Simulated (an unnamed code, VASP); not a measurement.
# F: VASP beside the unnamed code

```xyz
4
Lattice="2.7500 -1.6400 0.0000 2.7500 1.6400 0.0000 -1.5347 0.0000 7.1164" Properties=species:S:1:pos:R:3 pbc="T T T"
F     4.1645   -0.6002    0.7095
F     0.5682   -0.6002    2.8487
F    -0.1992    0.6002    6.4069
F     3.3971    0.6002    4.2677
```

Alike in both runs: task single point; functional r2SCAN; k mesh 6 × 6 × 2; occupations gaussian, width 0.02 eV; no spin polarisation.

|  | VASP | unnamed code |
| --- | --- | --- |
| version | VASP 6.6.1 | unnamed code |
| potentials or method | VASP PAW PBE potentials, release 64 (F) | scalar-relativistic, plane waves, PAW |
| plane-wave cutoff (eV) | 520 | 500 |
| valence electrons in the cell | 28 | 28 |

The unnamed code gave:

* gap on the k mesh at the Fermi level (eV): 2.80
* least direct gap on the mesh (eV): 2.80
* pressure (GPa): -6.7
* traceless stress, the component that is largest in VASP (GPa): -10.86
* rms of the force components (eV/Å): 1.449

**Question.** What did VASP give for the same quantities?

**Answer.** gap on the k mesh at the Fermi level (eV): 2.73; least direct gap on the mesh (eV): 2.73; pressure (GPa): -6.5; traceless stress, the component that is largest in VASP (GPa): -9.42; rms of the force components (eV/Å): 1.254.

VASP's potentials were made for PBE, not for r2SCAN. Atom by atom the forces differ by 0.195 eV/Å (rms over components).

The k mesh is coarse, so the values compare programs but aren't converged.
